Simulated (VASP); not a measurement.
# Sn (Fm-3m) in VASP: single point with PBE

Aim: the single point of Sn with PBE.

Everything below comes from runs of VASP 6.6.1. Logs are shortened: lines on timing, memory, paths and dates and some standing lists are left out, and cuts for length are marked.

### 1 The cell of the first run

The structure is cubic, space group Fm-3m (No. 225). Conventional cell: a = 4.572 Å, b = 4.572 Å, c = 4.572 Å, α = 90.00°, β = 90.00°, γ = 90.00°. Sn (site symmetry m-3m) has 12 Sn at 3.23 Å within 4.3 Å.

This isn't the form of Sn at room conditions, which is tetragonal (white tin).

### 2 Single point, PBE (Ge replaced by Sn, lengths x 1.095, strained)

File INCAR:

```
SYSTEM = Sn
ALGO = Normal
EDIFF = 1E-6
ENCUT = 520
GGA = PE
ISIF = 2
ISMEAR = 0
LASPH = .TRUE.
LCHARG = .FALSE.
LREAL = .FALSE.
LWAVE = .FALSE.
NBANDS = 13
NELM = 60
PREC = Accurate
SIGMA = 0.1
```

File KPOINTS:

```
k-points
0
G
  16 16 16
  0 0 0
```

File POSCAR:

```
Sn
1.0
    0.0000000000      2.2861243428      2.2861243428
    2.2861243428      0.0000000000      2.2861243428
    2.2861243428      2.2861243428      0.0000000000
Sn
1
Direct
    0.0000000000      0.0000000000      0.0000000000
```

Potentials or basis: VASP PAW PBE potentials, release 64 (Sn_d).

On the command line:

```bash
$ cat potpaw_PBE.64/Sn_d/POTCAR > POTCAR
$ mpirun -np 1 vasp_std > vasp.out
```

OUTCAR:

```text
SYSTEM = Sn
   EDIFF = 1E-6
   ENCUT = 520
   GGA = PE
   ISIF = 2
   ISMEAR = 0
   LASPH = .TRUE.
   LREAL = .FALSE.
   NELM = 60
   PREC = Accurate

 ion  position               nearest neighbor table
   1  0.000  0.000  0.000-

  LATTYP: Found a face centered cubic cell.
 ALAT       =     4.5722486856

  Lattice vectors:

 A1 = (   0.0000000000,   2.2861243428,   2.2861243428)
 A2 = (   2.2861243428,   0.0000000000,   2.2861243428)
 A3 = (   2.2861243428,   2.2861243428,   0.0000000000)

Analysis of symmetry for initial positions (statically):
=====================================================================
 Subroutine PRICEL returns:
 Original cell was already a primitive cell.

 Routine SETGRP: Setting up the symmetry group for a
 face centered cubic supercell.

 Subroutine GETGRP returns: Found 48 space group operations
 (whereof 48 operations were pure point group operations)
 out of a pool of 48 trial point group operations.

The static configuration has the point symmetry O_h .

Analysis of symmetry for dynamics (positions and initial velocities):
=====================================================================
 Subroutine PRICEL returns:
 Original cell was already a primitive cell.

 Routine SETGRP: Setting up the symmetry group for a
 face centered cubic supercell.

 Subroutine GETGRP returns: Found 48 space group operations
 (whereof 48 operations were pure point group operations)
 out of a pool of 48 trial point group operations.

The dynamic configuration has the point symmetry O_h .

 Subroutine INISYM returns: Found 48 space group operations
 (whereof 48 operations are pure point group operations),
 and found     1 'primitive' translations

----------------------------------------------------------------------------------------

                                     Primitive cell

  volume of cell :      23.8962

  direct lattice vectors                    reciprocal lattice vectors
     0.000000000  2.286124343  2.286124343    -0.218710763  0.218710763  0.218710763
     2.286124343  0.000000000  2.286124343     0.218710763 -0.218710763  0.218710763
     2.286124343  2.286124343  0.000000000     0.218710763  0.218710763 -0.218710763

  length of vectors
     3.233068051  3.233068051  3.233068051     0.378818154  0.378818154  0.378818154

  position of ions in fractional coordinates (direct lattice)
     0.000000000  0.000000000  0.000000000

  ion indices of the primitive-cell ions
   primitive index   ion index
                 1           1

----------------------------------------------------------------------------------------

 KPOINTS: k-points

Automatic generation of k-mesh.
 Grid dimensions read from file:
 generate k-points for:   16   16   16

 Generating k-lattice:

  Cartesian coordinates                     Fractional coordinates (reciprocal lattice)
    -0.013669423  0.013669423  0.013669423     0.062500000  0.000000000  0.000000000
     0.013669423 -0.013669423  0.013669423     0.000000000  0.062500000  0.000000000
     0.013669423  0.013669423 -0.013669423     0.000000000  0.000000000  0.062500000

  Length of vectors
     0.023676135  0.023676135  0.023676135

  Shift w.r.t. Gamma in fractional coordinates (k-lattice)
     0.000000000  0.000000000  0.000000000

 Subroutine IBZKPT returns following result:
 ===========================================

 Found    145 irreducible k-points:

 Following reciprocal coordinates:
            Coordinates               Weight
  0.000000  0.000000  0.000000      1.000000
  0.062500  0.000000  0.000000      8.000000
  0.125000  0.000000  0.000000      8.000000
  0.187500  0.000000  0.000000      8.000000
  0.250000  0.000000  0.000000      8.000000
  0.312500  0.000000  0.000000      8.000000
[... 16 lines left out ...]
 -0.125000  0.062500  0.000000     24.000000
 -0.062500  0.062500  0.000000     12.000000
 [... further k-points ...]
   k-points           NKPTS =    145   k-points in BZ     NKDIM =    145   number of bands    NBANDS=     13
   number of dos      NEDOS =    301   number of ions     NIONS =      1
   total plane-waves  NPLWV =  13824
   dimension x,y,z NGX =    24 NGY =   24 NGZ =   24
   dimension x,y,z NGXF=    48 NGYF=   48 NGZF=   48
   ions per type =               1
   NGX,Y,Z   is equivalent  to a cutoff of  12.34, 12.34, 12.34 a.u.
   NGXF,Y,Z  is equivalent  to a cutoff of  24.68, 24.68, 24.68 a.u.
 SYSTEM =  Sn
   PREC   = accura    normal or accurate (medium, high low for compatibility)
   ISTART =      0    job   : 0-new  1-cont  2-samecut
   ICHARG =      2    charge: 1-file 2-atom 10-const
   ISPIN  =      1    spin polarized calculation?
   LNONCOLLINEAR =      F non collinear calculations
   LSORBIT =      F    spin-orbit coupling
   LASPH  =      T    aspherical Exc in radial PAW
   ENCUT  =  520.0 eV  38.22 Ry    6.18 a.u.   6.01  6.01  6.01*2*pi/ulx,y,z
   NELM   =     60;   NELMIN=  2; NELMDL= -5     # of ELM steps
   EDIFF  = 0.1E-05   stopping-criterion for ELM
   LREAL  =      F    real-space projection
   EDIFFG = 0.1E-04   stopping-criterion for IOM
   NSW    =      0    number of steps for IOM
   IBRION =     -1    ionic relax: 0-MD 1-quasi-New 2-CG
   NFREE  =      0    steps in history (QN), initial steepest desc. (CG)
   ISIF   =      2    stress and relaxation
   ISYM   =      2    0-nonsym 1-usesym 2-fastsym
   POTIM  = 0.5000    time-step for ionic-motion
   TEBEG  =    0.0;   TEEND  =   0.0 temperature during run
   PSTRESS=    0.0 pullay stress
   NELECT =      14.0000    total number of electrons
   NUPDOWN=      -1.0000    fix difference up-down
   EMIN   =  10.00;   EMAX   =-10.00  energy-range for DOS
   EFERMI =   0.00;   METHOD = LEGACY
   ISMEAR =     0;   SIGMA  =   0.10  broadening in eV -4-tet -1-fermi 0-gaus
   EFERMI_NEDOS =   21; number of points for ismear=-14 and -15
   IALGO  =     38    algorithm
   IMIX   =      4    mixing-type and parameters
     AMIX     =   0.40;   BMIX     =  1.00
     AMIX_MAG =   1.60;   BMIX_MAG =  1.00
  volume/ion in A,a.u.               =      23.90       161.26
  Fermi-wavevector in a.u.,A,eV,Ry     =   1.369854  2.588649 25.531338  1.876500
  Thomas-Fermi vector in A             =   2.495692
   LORBIT       =      0    0 simple, 1 ext, 2 COOP (PROOUT), +10 PAW based schemes
   GGA     = PE    functional components
   LHFCALC =     F    Hartree Fock is set to
   AEXX    =    0.0000 exact exchange contribution
   IVDW    =     0    specifies the selected vdW correction
   LEPSILON=     F    determine dielectric tensor
   LRPA    =     F    only Hartree local field effects (RPA)
 non-spin polarized calculation
 Gauss-broadening in eV      SIGMA  =   0.10
  energy-cutoff  :      520.00
  volume of cell :       23.90
 maximum number of plane-waves:       660
   NGX = 13   NGY = 13   NGZ = 13

 number of electron      13.9999991 magnetization

 Free energy of the ion-electron system (eV)
  ---------------------------------------------------
  ext. energy  EPLUGINS =         0.00000000
  ---------------------------------------------------
  free energy    TOTEN  =        -3.66530218 eV

  energy without entropy =       -3.66189886  energy(sigma->0) =       -3.66360052

 E-fermi :   9.8780     XC(G=0): -10.9822

 val. band max:        9.8726163608   @ k =  -0.2500   0.1250   0.0000
 cond. band min:       9.8841756308   @ k =  -0.4375   0.3125   0.0625
 fundamental gap:      0.0115592700
 Fermi energy:         9.8779743050

 k-point     1 :       0.0000    0.0000    0.0000
  band No.  band energies     occupation
      1     -11.8495      2.00000
      2     -11.8495      2.00000
      3     -11.8495      2.00000
      4     -11.7320      2.00000
      5     -11.7320      2.00000
      6      -2.3395      2.00000
      7      18.6209      0.00000
      8      18.6209      0.00000
      9      18.6209      0.00000
     10      20.5205      0.00000
     11      22.4906      0.00000
     12      22.4906      0.00000
     13      22.4906      0.00000

 k-point     2 :       0.0625    0.0000    0.0000
  band No.  band energies     occupation
      1     -11.8494      2.00000
      2     -11.8446      2.00000
      3     -11.8446      2.00000
      4     -11.7324      2.00000
      5     -11.7324      2.00000
      6      -2.2499      2.00000
      7      17.5155      0.00000
      8      18.4570      0.00000
      9      18.4570      0.00000
     10      20.2242      0.00000
     11      22.7660      0.00000
     12      22.7660      0.00000
     13      23.6475      0.00000

 k-point     3 :       0.1250    0.0000    0.0000
  band No.  band energies     occupation
      1     -11.8495      2.00000
      2     -11.8327      2.00000
      3     -11.8327      2.00000
      4     -11.7314      2.00000
      5     -11.7314      2.00000
      6      -1.9804      2.00000
      7      15.3825      0.00000
      8      18.0722      0.00000
      9      18.0722      0.00000
     10      20.0615      0.00000
     11      23.4512      0.00000
     12      23.4512      0.00000
     13      24.3941      0.00000
[... 305 lines left out ...]
 k-point    23 :      -0.1250    0.0625    0.0000
  band No.  band energies     occupation
      1     -11.8522      2.00000
      2     -11.8256      2.00000
      3     -11.8210      2.00000
      4     -11.7408      2.00000
      5     -11.7192      2.00000
      6      -1.7703      2.00000
      7      14.6781      0.00000
      8      16.3746      0.00000
      9      18.6588      0.00000
     10      20.3878      0.00000
     11      22.9714      0.00000
     12      23.3460      0.00000
     13      23.8296      0.00000

 k-point    24 :      -0.0625    0.0625    0.0000
  band No.  band energies     occupation
      1     -11.8515      2.00000
      2     -11.8388      2.00000
      3     -11.8333      2.00000
      4     -11.7376      2.00000
      5     -11.7275      2.00000
      6      -2.1003      2.00000
      7      16.7337      0.00000
      8      17.0783      0.00000
      9      18.7525      0.00000
     10      20.2433      0.00000
     11      22.6283      0.00000
     12      23.4568      0.00000
     13      24.5980      0.00000

 [... further k-points ...]

------------------------ aborting loop because EDIFF is reached ----------------------------------------

  FORCE on cell =-STRESS in cart. coord.  units (eV):
  Direction    XX          YY          ZZ          XY          YZ          ZX
  --------------------------------------------------------------------------------------
  -------------------------------------------------------------------------------------
  Total        1.6228819      1.6228819      1.6228819      0.0000000      0.0000000      0.0000000
  in kB      108.8097857    108.8097857    108.8097857      0.0000000      0.0000000      0.0000000
  external PRESSURE =     108.8097857 kB  Pullay stress =       0.0000000 kB

 VOLUME and BASIS-vectors are now :
 -----------------------------------------------------------------------------
  energy-cutoff  :      520.00
  volume of cell :       23.90
      direct lattice vectors                 reciprocal lattice vectors
     0.000000000  2.286124343  2.286124343    -0.218710763  0.218710763  0.218710763
     2.286124343  0.000000000  2.286124343     0.218710763 -0.218710763  0.218710763
     2.286124343  2.286124343  0.000000000     0.218710763  0.218710763 -0.218710763

 POSITION                                       TOTAL-FORCE (eV/Angst)
 -----------------------------------------------------------------------------------
      0.00000      0.00000      0.00000        -0.000000     -0.000000     -0.000000
 -----------------------------------------------------------------------------------
    total drift:                                0.000000     -0.000000     -0.000000

  FREE ENERGIE OF THE ION-ELECTRON SYSTEM (eV)
  ---------------------------------------------------
  free  energy   TOTEN  =        -3.6653021803 eV

  energy  without entropy=       -3.6618988611  energy(sigma->0) =       -3.66360052
```

Run time: 9.1 s. Hardware: 1 thread of Intel Xeon 6975P-C (Granite Rapids), shared host; peak memory 0.16 GiB.

What came out:

```
Free energy            : -3.6653 eV
Pressure               : 10.9 GPa
Band gap on the k mesh : zero (bands 7 and 8 overlap by 11.02 eV)
```

Caveat: the cell differs from its parent crystal (Ge replaced by Sn, lengths x 1.095, strained); the cell stands under pressure; spin-orbit coupling is left out, which moves the levels of the heavy elements.
